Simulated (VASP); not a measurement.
# MgSe (Fm-3m) in VASP: notebook, part 2 of 2

VASP 6.6.1. The steps go on from the part before.

### 6 Single point, PBEsol

This run uses another cell than the first one, of 21.46 Å³/atom.

Contents of INCAR:

```
SYSTEM = MgSe
  PREC = Accurate
  ENCUT = 600
  EDIFF = 1E-6
  ISMEAR = -1
  SIGMA = 0.05
  LREAL = .False.
  LASPH = .True.
  NELM = 120
  ALGO = Normal
  ISIF = 2
  LWAVE = .False.
  LCHARG = .False.
  GGA = PS
  NBANDS = 11
  GGA_COMPAT = .False.
```

Contents of KPOINTS:

```
Automatic mesh
0
Gamma
  8 8 8
  0 0 0
```

Contents of POSCAR:

```
MgSe
1.0
    0.0000000000      2.7789547475      2.7789547475
    2.7789547475      0.0000000000      2.7789547475
    2.7789547475      2.7789547475      0.0000000000
Se Mg
1 1
Direct
    0.5000000000      0.5000000000      0.5000000000
    0.0000000000      0.0000000000      0.0000000000
```

Potentials or basis: VASP PAW PBE potentials, release 64 (Se, Mg).

On the command line:

```
$ cat potpaw_PBE.64/Se/POTCAR potpaw_PBE.64/Mg/POTCAR > POTCAR
$ mpirun -np 1 vasp_std > vasp.out
```

OUTCAR:

```text
SYSTEM = MgSe
   PREC = Accurate
   ENCUT = 600
   EDIFF = 1E-6
   ISMEAR = -1
   LREAL = .False.
   LASPH = .True.
   NELM = 120
   ISIF = 2
   GGA = PS

 ion  position               nearest neighbor table
   1  0.500  0.500  0.500-   2 2.78   2 2.78   2 2.78   2 2.78   2 2.78   2 2.78
   2  0.000  0.000  0.000-   1 2.78   1 2.78   1 2.78   1 2.78   1 2.78   1 2.78

  LATTYP: Found a face centered cubic cell.
 ALAT       =     5.5579094950

  Lattice vectors:

 A1 = (   0.0000000000,   2.7789547475,   2.7789547475)
 A2 = (   2.7789547475,   0.0000000000,   2.7789547475)
 A3 = (   2.7789547475,   2.7789547475,   0.0000000000)

Analysis of symmetry for initial positions (statically):
=====================================================================
 Subroutine PRICEL returns:
 Original cell was already a primitive cell.

 Routine SETGRP: Setting up the symmetry group for a
 face centered cubic supercell.

 Subroutine GETGRP returns: Found 48 space group operations
 (whereof 48 operations were pure point group operations)
 out of a pool of 48 trial point group operations.

The static configuration has the point symmetry O_h .

[... 171 lines left out ...]
      4       2.6669      2.00000
      5       4.7961      0.00000
      6      10.0146      0.00000
      7      10.0146      0.00000
      8      10.0146      0.00000
      9      12.5004      0.00000
     10      12.5004      0.00000
     11      13.3820      0.00000
[... 309 lines left out ...]
 k-point    24 :      -0.3750    0.2500    0.1250
  band No.  band energies     occupation
      1      -8.8495      2.00000
      2      -1.5183      2.00000
      3       0.5851      2.00000
      4       1.5442      2.00000
      5       7.2275      0.00000
      6       7.8737      0.00000
      7      10.1704      0.00000
      8      11.3759      0.00000
      9      13.4182      0.00000
     10      13.9564      0.00000
     11      16.3658      0.00000

 [... further k-points ...]

------------------------ aborting loop because EDIFF is reached ----------------------------------------

  FORCE on cell =-STRESS in cart. coord.  units (eV):
  Direction    XX          YY          ZZ          XY          YZ          ZX
  --------------------------------------------------------------------------------------
  -------------------------------------------------------------------------------------
  Total       -0.9264885     -0.9264885     -0.9264885      0.0000000     -0.0000000     -0.0000000
  in kB      -34.5840787    -34.5840787    -34.5840787      0.0000000     -0.0000000     -0.0000000
  external PRESSURE =     -34.5840787 kB  Pullay stress =       0.0000000 kB

 VOLUME and BASIS-vectors are now :
 -----------------------------------------------------------------------------
  energy-cutoff  :      600.00
  volume of cell :       42.92
      direct lattice vectors                 reciprocal lattice vectors
     0.000000000  2.778954747  2.778954747    -0.179923765  0.179923765  0.179923765
     2.778954747  0.000000000  2.778954747     0.179923765 -0.179923765  0.179923765
     2.778954747  2.778954747  0.000000000     0.179923765  0.179923765 -0.179923765

 POSITION                                       TOTAL-FORCE (eV/Angst)
 -----------------------------------------------------------------------------------
      2.77895      2.77895      2.77895         0.000000     -0.000000     -0.000000
      0.00000      0.00000      0.00000        -0.000000      0.000000      0.000000
 -----------------------------------------------------------------------------------
    total drift:                               -0.000000     -0.000000      0.000000

  FREE ENERGIE OF THE ION-ELECTRON SYSTEM (eV)
  ---------------------------------------------------
  free  energy   TOTEN  =        -8.0779231220 eV

  energy  without entropy=       -8.0779231199  energy(sigma->0) =       -8.07792312
```

OSZICAR:

```text
N       E                     dE             d eps       ncg     rms          rms(c)
DAV:   1     0.252202116018E+02    0.25220E+02   -0.37795E+03   654   0.665E+02
DAV:   2    -0.657876907543E+01   -0.31799E+02   -0.29721E+02   766   0.957E+01
DAV:   3    -0.839108789436E+01   -0.18123E+01   -0.18070E+01   816   0.252E+01
DAV:   4    -0.840139634510E+01   -0.10308E-01   -0.10307E-01   724   0.211E+00
DAV:   5    -0.840145263115E+01   -0.56286E-04   -0.56286E-04   748   0.165E-01    0.283E+00
DAV:   6    -0.812855473571E+01    0.27290E+00   -0.48885E-01   701   0.250E+00    0.173E+00
DAV:   7    -0.808093379046E+01    0.47621E-01   -0.19711E-01   728   0.169E+00    0.858E-01
DAV:   8    -0.807805686811E+01    0.28769E-02   -0.95284E-03   680   0.491E-01    0.236E-01
DAV:   9    -0.807793288200E+01    0.12399E-03   -0.35447E-04   704   0.925E-02    0.123E-01
DAV:  10    -0.807792591481E+01    0.69672E-05   -0.15998E-04   698   0.501E-02    0.294E-02
DAV:  11    -0.807792307595E+01    0.28389E-05   -0.10187E-05   707   0.141E-02    0.608E-03
DAV:  12    -0.807792312201E+01   -0.46063E-07   -0.49060E-07   364   0.381E-03
   1 F= -.80779231E+01 E0= -.80779231E+01  d E =-.208305E-08
```

stdout:

```text
POSCAR found type information on POSCAR SeMg
 POSCAR found :  2 types and       2 ions
 scaLAPACK will be used
 -----------------------------------------------------------------------------
|                                                                             |
|                                                                             |
|     You enforced a specific xc type in the INCAR file but a different       |
|     I HOPE YOU KNOW WHAT YOU ARE DOING!                                     |
|                                                                             |
 -----------------------------------------------------------------------------

 LDA part: xc-table for (Slater+PW92), standard interpolation
 POSCAR, INCAR and KPOINTS ok, starting setup
 FFT: planning ... GRIDC
 FFT: planning ... GRID_SOFT
 FFT: planning ... GRID
 WAVECAR not read
 entering main loop
```

Wall time 25 s (1 thread of Intel Xeon 8259CL, shared host); peak memory 0.18 GiB.

What came out:

```
Free energy            : -8.0779 eV
Pressure               : -3.5 GPa
Band gap on the k mesh : 1.67 eV (least direct gap 2.13 eV)
```

Caveat: the cell stands under tension; the PAW data sets were made with another functional, which shifts forces and pressure a little.

### 7 Overview

| cell | gap on the mesh (eV) | pressure (GPa) |
| --- | --- | --- |
| a = 3.802 Å, angles 60.0°, 2 atoms | 1.83 | 2.8 |
| a = 3.829 Å, angles 60.0°, 2 atoms | 1.79 | 1.3 |
| a = 3.880 Å, angles 60.0°, 2 atoms | 1.73 | -1.3 |
| a = 3.905 Å, angles 60.0°, 2 atoms | 1.70 | -2.5 |
| a = 3.930 Å, angles 60.0°, 2 atoms | 1.67 | -3.5 |

Alike in all rows: task single point; level PBEsol; potentials or basis VASP PAW PBE potentials, release 64 (Se, Mg); no spin polarisation; k mesh 8 × 8 × 8; cutoff (eV) 600; smearing fermi-dirac 0.05 eV.

Caveats: the PAW data sets were made with another functional, which shifts forces and pressure a little; the cell stands under tension (at least some runs).

Absolute energies hang on the potentials; compare differences alone.
